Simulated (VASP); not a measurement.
Runs of VASP 6.6.1 on AlCu (rocksalt type). The structure is that of space group Fm-3m (No. 225), or close to it. The cells are those of the table. 

```csv
cell,gap on the mesh (eV),pressure (GPa)
"a = 3.421 Å, angles 60.0°, 2 atoms",none,13.7
"a = 3.200 Å, angles 60.0°, 2 atoms",none,(b)
"a = 3.314 Å, angles 60.0°, 2 atoms",none,29.4
"a = 3.570 Å, angles 60.0°, 2 atoms",none,0.3
"a = 2.925 Å, angles 60.0°, 2 atoms",none,(a)
```

Alike in all rows: task single point; level PBE; potentials or basis VASP PAW PBE potentials, release 64 (Cu, Al); no spin polarisation; k mesh 13 × 13 × 13; smearing fermi-dirac 0.1 eV.

Task: Estimate the missing entries.

Result: (a) 176.1; (b) 54.6.

Caveats: the cell stands under pressure (at least some runs).

A gap of «none» marks levels without a gap at the run's occupations.

Run times: 5 timed runs behind this (PBE single point; inputs of 2 atoms) needed 12 to 92 s of wall time each (median 41 s), on one MPI rank of Intel Xeon (Emerald Rapids) or Intel Xeon 8481C. The hosts were shared with other jobs, which can slow a run.
